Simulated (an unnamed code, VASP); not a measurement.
# One calculation of GaSb, two programs

File POSCAR:

```
GaSb
1.0
    0.0000000000      3.1100000000      3.1100000000
    3.1100000000      0.0000000000      3.1100000000
    3.1100000000      3.1100000000      0.0000000000
Ga Sb
1 1
Direct
    0.0055692952      0.0055692952      0.0055692952
    0.2500000000      0.2500000000      0.2500000000
```

INCAR.step1

```
SYSTEM = GaSb
ALGO = Normal
EDIFF = 1E-5
ENCUT = 520
GGA = PE
ISIF = 2
ISMEAR = -1
LASPH = .TRUE.
LCHARG = .FALSE.
LREAL = .FALSE.
LWAVE = .TRUE.
NBANDS = 16
NELM = 80
PREC = Accurate
SIGMA = 0.1
```

The input INCAR.step2:

```
SYSTEM = GaSb
ALGO = Normal
EDIFF = 1E-6
ENCUT = 520
GGA = PE
HFSCREEN = 0.2079
ISIF = 2
ISMEAR = -1
ISTART = 1
LASPH = .TRUE.
LCHARG = .FALSE.
LHFCALC = .TRUE.
LREAL = .FALSE.
LWAVE = .FALSE.
NBANDS = 16
NELM = 80
PREC = Accurate
PRECFOCK = Normal
SIGMA = 0.1
```

KPOINTS

```
k-points
0
G
  4 4 4
  0 0 0
```

Input for the unnamed code:

```yaml
crystal:
  lattice:
    - [0.0, 3.11, 3.11]
    - [3.11, 0.0, 3.11]
    - [3.11, 3.11, 0.0]
  atoms:
    - { symbol: Ga, position: [0.0055692952, 0.0055692952, 0.0055692952] }
    - { symbol: Sb, position: [0.25, 0.25, 0.25] }
kpoints:
  mp_grid: { grid: [4, 4, 4] }
hamiltonian:
  xc: hse06
  pseudopotentials:
    kind: all_electron
    relativity: scalar
    datasets: crystal
    dataset_attempts: all
    nuclear_model: point
scf:
  occupations: { method: fermi_dirac, width: 0.1 }
  convergence: { dr2_threshold: "1e-9 eV" }
  max_iter: 400
  exx: { singularity: regularized }
  lower_state_search: "off"
output:
  forces: true
  stress: true
```

Alike in both runs: task single point; functional HSE06; k mesh 4 × 4 × 4; occupations fermi-dirac, width 0.1 eV; no spin polarisation.

```csv
,VASP,unnamed code
version,VASP 6.6.1,unnamed-code development build
potentials or method,"VASP PAW PBE potentials, release 64 (Ga_d, Sb), cutoff 520 eV","plane waves, all-electron PAW datasets generated for the crystal"
```

|  | VASP | unnamed code | unnamed code less VASP |
| --- | --- | --- | --- |
| gap on the k mesh at the Fermi level (eV) | 0.37 | 0.37 | -0.003 |
| rms of the force components (eV/Å) | 0.284 | 0.286 | +0.0016 |

Atom by atom the forces differ by 0.002 eV/Å (rms over components). The unnamed code ran all-electron here, and VASP with PAW potentials.

The k mesh is coarse, so the values compare programs but aren't converged. Spin-orbit coupling is off throughout.

Command: `mpirun -np 1 vasp_std > vasp.out`.
